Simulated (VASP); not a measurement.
# Ga2O3 (R-3c) in VASP: single point with PBE

Aim: the single point of Ga2O3 with PBE.

Everything below comes from runs of VASP 6.6.1. Logs are shortened: lines on timing, memory, paths and dates and some standing lists are left out, and cuts for length are marked.

**1. The cell of the first run**

It takes space group R-3c (No. 167, trigonal). The conventional cell has a = 4.999 Å, b = 4.999 Å, c = 13.501 Å, α = 90.00°, β = 90.00°, γ = 120.00°. Ga (site symmetry 3) has 6 O at 1.93 to 2.08 Å within 2.6 Å. O (site symmetry 2) has 4 Ga at 1.93 to 2.08 Å and 8 O at 2.62 to 2.85 Å within 2.9 Å.

**2. Single point, PBE**

INCAR

```
SYSTEM = Ga2O3
ALGO = Normal
EDIFF = 1E-6
ENCUT = 1340
GGA = PE
GGA_COMPAT = .False.
ISIF = 2
ISMEAR = 0
LASPH = .True.
LCHARG = .False.
LREAL = .False.
LWAVE = .False.
NBANDS = 55
NELM = 120
PREC = Accurate
SIGMA = 0.1
```

KPOINTS

```
k-points
0
Gamma
  6 6 6
  0 0 0
```

POSCAR

```
Ga2O3
1.0
    2.4997250000      1.4432169000      4.5003166700
   -2.4997250000      1.4432169000      4.5003166700
    0.0000000000     -2.8864338000      4.5003166700
Ga O
4 6
Direct
    0.8559600000      0.8559600000      0.8559600000
    0.6440400000      0.6440400000      0.6440400000
    0.1440400000      0.1440400000      0.1440400000
    0.3559600000      0.3559600000      0.3559600000
    0.0526000000      0.4474000000      0.7500000000
    0.7500000000      0.0526000000      0.4474000000
    0.4474000000      0.7500000000      0.0526000000
    0.9474000000      0.5526000000      0.2500000000
    0.2500000000      0.9474000000      0.5526000000
    0.5526000000      0.2500000000      0.9474000000
```

Potentials or basis: VASP PAW PBE potentials, release 64 (Ga_d, O_h).

Launch:

```sh
$ cat potpaw_PBE.64/Ga_d/POTCAR potpaw_PBE.64/O_h/POTCAR > POTCAR
$ mpirun -np 1 vasp_std > vasp.out
```

OUTCAR:

```text
SYSTEM = Ga2O3
   EDIFF = 1E-6
   ENCUT = 1340
   GGA = PE
   ISIF = 2
   ISMEAR = 0
   LASPH = .True.
   LREAL = .False.
   NELM = 120
   PREC = Accurate

 ion  position               nearest neighbor table
   1  0.856  0.856  0.856-   9 1.93   8 1.93  10 1.93   7 2.08   6 2.08   5 2.08   2 2.86
   2  0.644  0.644  0.644-  10 1.93   8 1.93   9 1.93   6 2.08   7 2.08   5 2.08   1 2.86
   3  0.144  0.144  0.144-   6 1.93   5 1.93   7 1.93  10 2.08   9 2.08   8 2.08   4 2.86
   4  0.356  0.356  0.356-   7 1.93   5 1.93   6 1.93   9 2.08  10 2.08   8 2.08   3 2.86
   5  0.053  0.447  0.750-   3 1.93   4 1.93   1 2.08   2 2.08
   6  0.750  0.053  0.447-   3 1.93   4 1.93   2 2.08   1 2.08
   7  0.447  0.750  0.053-   4 1.93   3 1.93   1 2.08   2 2.08
   8  0.947  0.553  0.250-   1 1.93   2 1.93   3 2.08   4 2.08
   9  0.250  0.947  0.553-   1 1.93   2 1.93   4 2.08   3 2.08
  10  0.553  0.250  0.947-   2 1.93   1 1.93   3 2.08   4 2.08

  LATTYP: Found a trigonal (rhomboedric) cell.
 ALAT       =     5.3464334118
 COS(alpha) =     0.5627939752

  Lattice vectors:

 A1 = (   2.4997250000,   1.4432169000,   4.5003166700)
 A2 = (  -2.4997250000,   1.4432169000,   4.5003166700)
 A3 = (   0.0000000000,  -2.8864338000,   4.5003166700)

Analysis of symmetry for initial positions (statically):
=====================================================================
 Subroutine PRICEL returns:
 Original cell was already a primitive cell.

 Routine SETGRP: Setting up the symmetry group for a
 trigonal (rhombohedral) supercell.

 Subroutine GETGRP returns: Found 12 space group operations
 (whereof  6 operations were pure point group operations)
 out of a pool of 12 trial point group operations.

The static configuration has the point symmetry S_6 .
 The point group associated with its full space group is D_3d.

Analysis of symmetry for dynamics (positions and initial velocities):
=====================================================================
 Subroutine PRICEL returns:
 Original cell was already a primitive cell.

 Routine SETGRP: Setting up the symmetry group for a
 trigonal (rhombohedral) supercell.

 Subroutine GETGRP returns: Found 12 space group operations
 (whereof  6 operations were pure point group operations)
 out of a pool of 12 trial point group operations.

The dynamic configuration has the point symmetry S_6 .
 The point group associated with its full space group is D_3d.

 Subroutine INISYM returns: Found 12 space group operations
 (whereof  6 operations are pure point group operations),
 and found     1 'primitive' translations

----------------------------------------------------------------------------------------

                                     Primitive cell

  volume of cell :      97.4133

  direct lattice vectors                    reciprocal lattice vectors
     2.499725000  1.443216900  4.500316670     0.200022002  0.115482757  0.074068862
    -2.499725000  1.443216900  4.500316670    -0.200022002  0.115482757  0.074068862
     0.000000000 -2.886433800  4.500316670     0.000000000 -0.230965514  0.074068862

  length of vectors
     5.346433412  5.346433412  5.346433410     0.242551572  0.242551572  0.242551572

  position of ions in fractional coordinates (direct lattice)
     0.855960000  0.855960000  0.855960000
     0.644040000  0.644040000  0.644040000
     0.144040000  0.144040000  0.144040000
     0.355960000  0.355960000  0.355960000
     0.052600000  0.447400000  0.750000000
     0.750000000  0.052600000  0.447400000
     0.447400000  0.750000000  0.052600000
     0.947400000  0.552600000  0.250000000
     0.250000000  0.947400000  0.552600000
     0.552600000  0.250000000  0.947400000

  ion indices of the primitive-cell ions
   primitive index   ion index
                 1           1
                 2           2
                 3           3
                 4           4
                 5           5
                 6           6
                 7           7
                 8           8
                 9           9
                10          10

----------------------------------------------------------------------------------------

 KPOINTS: k-points

Automatic generation of k-mesh.
 Grid dimensions read from file:
 generate k-points for:    6    6    6

 Generating k-lattice:

  Cartesian coordinates                     Fractional coordinates (reciprocal lattice)
     0.033337000  0.019247126  0.012344810     0.166666667 -0.000000000  0.000000000
    -0.033337000  0.019247126  0.012344810    -0.000000000  0.166666667  0.000000000
     0.000000000 -0.038494252  0.012344810     0.000000000  0.000000000  0.166666667

  Length of vectors
     0.040425262  0.040425262  0.040425262

  Shift w.r.t. Gamma in fractional coordinates (k-lattice)
     0.000000000  0.000000000  0.000000000

 Subroutine IBZKPT returns following result:
 ===========================================

 Found     32 irreducible k-points:

 Following reciprocal coordinates:
            Coordinates               Weight
  0.000000  0.000000  0.000000      1.000000
  0.166667  0.000000 -0.000000      6.000000
  0.333333  0.000000  0.000000      6.000000
  0.500000  0.000000  0.000000      3.000000
  0.166667  0.166667 -0.000000      6.000000
  0.333333  0.166667  0.000000     12.000000
[... 16 lines left out ...]
  0.500000  0.500000  0.166667      6.000000
 -0.333333  0.500000  0.166667     12.000000
 [... further k-points ...]
   k-points           NKPTS =     32   k-points in BZ     NKDIM =     32   number of bands    NBANDS=     55
   number of dos      NEDOS =    301   number of ions     NIONS =     10
   total plane-waves  NPLWV = 262144
   dimension x,y,z NGX =    64 NGY =   64 NGZ =   64
   dimension x,y,z NGXF=   128 NGYF=  128 NGZF=  128
   ions per type =               4   6
   NGX,Y,Z   is equivalent  to a cutoff of  19.90, 19.90, 19.90 a.u.
   NGXF,Y,Z  is equivalent  to a cutoff of  39.80, 39.80, 39.80 a.u.
 SYSTEM =  Ga2O3
   PREC   = accura    normal or accurate (medium, high low for compatibility)
   ISTART =      0    job   : 0-new  1-cont  2-samecut
   ICHARG =      2    charge: 1-file 2-atom 10-const
   ISPIN  =      1    spin polarized calculation?
   LNONCOLLINEAR =      F non collinear calculations
   LSORBIT =      F    spin-orbit coupling
   LASPH  =      T    aspherical Exc in radial PAW
   ENCUT  = 1340.0 eV  98.49 Ry    9.92 a.u.  15.96 15.96 15.96*2*pi/ulx,y,z
   NELM   =    120;   NELMIN=  2; NELMDL= -5     # of ELM steps
   EDIFF  = 0.1E-05   stopping-criterion for ELM
   LREAL  =      F    real-space projection
[... 7 lines left out ...]
   TEBEG  =    0.0;   TEEND  =   0.0 temperature during run
   PSTRESS=    0.0 pullay stress
   NELECT =      88.0000    total number of electrons
   NUPDOWN=      -1.0000    fix difference up-down
   EMIN   =  10.00;   EMAX   =-10.00  energy-range for DOS
   EFERMI =   0.00;   METHOD = LEGACY
   ISMEAR =     0;   SIGMA  =   0.10  broadening in eV -4-tet -1-fermi 0-gaus
   EFERMI_NEDOS =   21; number of points for ismear=-14 and -15
   IALGO  =     38    algorithm
   IMIX   =      4    mixing-type and parameters
     AMIX     =   0.40;   BMIX     =  1.00
     AMIX_MAG =   1.60;   BMIX_MAG =  1.00
  volume/ion in A,a.u.               =       9.74        65.74
  Fermi-wavevector in a.u.,A,eV,Ry     =   1.582570  2.990624 34.076181  2.504529
  Thomas-Fermi vector in A             =   2.682473
   LORBIT       =      0    0 simple, 1 ext, 2 COOP (PROOUT), +10 PAW based schemes
   GGA     = PE    functional components
   LHFCALC =     F    Hartree Fock is set to
   AEXX    =    0.0000 exact exchange contribution
   IVDW    =     0    specifies the selected vdW correction
   LEPSILON=     F    determine dielectric tensor
   LRPA    =     F    only Hartree local field effects (RPA)
 non-spin polarized calculation
 Gauss-broadening in eV      SIGMA  =   0.10
  energy-cutoff  :     1340.00
  volume of cell :       97.41
 maximum number of plane-waves:     10885
   NGX = 31   NGY = 31   NGZ = 31

 number of electron      88.0000004 magnetization

 Free energy of the ion-electron system (eV)
  ---------------------------------------------------
  ext. energy  EPLUGINS =         0.00000000
  ---------------------------------------------------
  free energy    TOTEN  =       -59.36045333 eV

  energy without entropy =      -59.36045333  energy(sigma->0) =      -59.36045333

 E-fermi :   5.4287     XC(G=0): -12.1476

 val. band max:        4.9145640134   @ k =  -0.1667   0.1667   0.0000
 cond. band min:       7.6484921893   @ k =   0.0000   0.0000   0.0000
 fundamental gap:      2.7339281759
 Fermi energy:         5.4286645386

 k-point     1 :       0.0000    0.0000    0.0000
  band No.  band energies     occupation
      1     -14.0173      2.00000
      2     -12.0346      2.00000
      3     -12.0346      2.00000
      4     -12.0281      2.00000
      5     -11.9903      2.00000
      6     -11.9903      2.00000
[... 47 lines left out ...]
     54      16.0210      0.00000
     55      17.1809      0.00000

 k-point     2 :       0.1667    0.0000   -0.0000
  band No.  band energies     occupation
      1     -13.8930      2.00000
      2     -12.1734      2.00000
      3     -12.0487      2.00000
      4     -12.0433      2.00000
      5     -12.0000      2.00000
      6     -11.9882      2.00000
[... 47 lines left out ...]
     54      16.6430      0.00000
     55      17.0035      0.00000

 k-point     3 :       0.3333    0.0000    0.0000
  band No.  band energies     occupation
      1     -13.5451      2.00000
      2     -12.5446      2.00000
      3     -12.0819      2.00000
      4     -12.0722      2.00000
      5     -12.0092      2.00000
      6     -12.0003      2.00000
[... 1152 lines left out ...]
 k-point    23 :       0.5000    0.5000    0.1667
  band No.  band energies     occupation
      1     -13.1888      2.00000
      2     -12.6235      2.00000
      3     -12.3150      2.00000
      4     -12.1390      2.00000
      5     -12.0770      2.00000
      6     -11.9980      2.00000
[... 47 lines left out ...]
     54      17.0806      0.00000
     55      17.2006      0.00000

 k-point    24 :      -0.3333    0.5000    0.1667
  band No.  band energies     occupation
      1     -12.9984      2.00000
      2     -12.6911      2.00000
      3     -12.3828      2.00000
      4     -12.2578      2.00000
      5     -12.0322      2.00000
      6     -11.9889      2.00000
[... 47 lines left out ...]
     54      16.9125      0.00000
     55      17.2387      0.00000

 [... further k-points ...]
[... 5 lines left out ...]
  --------------------------------------------------------------------------------------
  -------------------------------------------------------------------------------------
  Total        5.0493983      5.0493983      4.0205101     -0.0000000      0.0000000      0.0000000
  in kB       83.0485485     83.0485483     66.1262018     -0.0000000      0.0000000      0.0000000
  external PRESSURE =      77.4077662 kB  Pullay stress =       0.0000000 kB

 VOLUME and BASIS-vectors are now :
 -----------------------------------------------------------------------------
  energy-cutoff  :     1340.00
  volume of cell :       97.41
      direct lattice vectors                 reciprocal lattice vectors
     2.499725000  1.443216900  4.500316670     0.200022002  0.115482757  0.074068862
    -2.499725000  1.443216900  4.500316670    -0.200022002  0.115482757  0.074068862
     0.000000000 -2.886433800  4.500316670     0.000000000 -0.230965514  0.074068862

 POSITION                                       TOTAL-FORCE (eV/Angst)
 -----------------------------------------------------------------------------------
      0.00000      0.00000     11.55627        -0.000000      0.000000      0.002294
      0.00000      0.00000      8.69515        -0.000000      0.000000     -0.002294
      0.00000      0.00000      1.94468        -0.000000      0.000000     -0.002294
      0.00000      0.00000      4.80580        -0.000000      0.000000      0.002294
     -0.98689     -1.44322      5.62540         0.048959      0.000000     -0.000000
      1.74331     -0.13306      5.62540        -0.024479      0.042399     -0.000000
     -0.75642      1.57628      5.62540        -0.024479     -0.042399     -0.000000
      0.98689      1.44322      7.87555        -0.048959      0.000000      0.000000
     -1.74331      0.13306      7.87555         0.024479     -0.042399     -0.000000
      0.75642     -1.57628      7.87555         0.024479      0.042399     -0.000000
 -----------------------------------------------------------------------------------
    total drift:                                0.000000     -0.000000     -0.000000

  FREE ENERGIE OF THE ION-ELECTRON SYSTEM (eV)
  ---------------------------------------------------
  free  energy   TOTEN  =       -59.3604533287 eV

  energy  without entropy=      -59.3604533287  energy(sigma->0) =      -59.36045333
```

It took 13 min on 1 thread of Intel Xeon Platinum 8559C (Emerald Rapids), shared host; peak memory 0.85 GiB.

Results:

- Free energy: -59.3605 eV
- Pressure: 7.7 GPa
- Largest force: 0.049 eV/Å
- Band gap on the k mesh: 2.73 eV (least direct gap 2.98 eV)

Forces on the atoms (eV/Å):
```
Ga   0.000  0.000  0.002
Ga   0.000  0.000 -0.002
Ga   0.000  0.000 -0.002
Ga   0.000  0.000  0.002
O    0.049  0.000  0.000
O   -0.024  0.042  0.000
O   -0.024 -0.042  0.000
O   -0.049  0.000  0.000
O    0.024 -0.042  0.000
O    0.024  0.042  0.000
```

Levels at points of the mesh, in eV from the valence-band top:
| k point | band 42 | band 43 | band 44 | band 45 | band 46 | band 47 |
| --- | --- | --- | --- | --- | --- | --- |
| (0.00, 0.00, 0.00) | -0.30 | -0.24 | -0.24 | 2.73 | 6.60 | 6.77 |
| (0.50, 0.00, 0.00) | -0.98 | -0.16 | -0.16 | 6.33 | 6.33 | 6.67 |
| (0.50, 0.50, 0.00) | -0.70 | -0.25 | -0.15 | 6.47 | 6.68 | 7.53 |
| (0.50, 0.50, 0.50) | -0.29 | -0.29 | -0.29 | 5.80 | 5.80 | 7.80 |

Caveat: the cell stands under pressure.
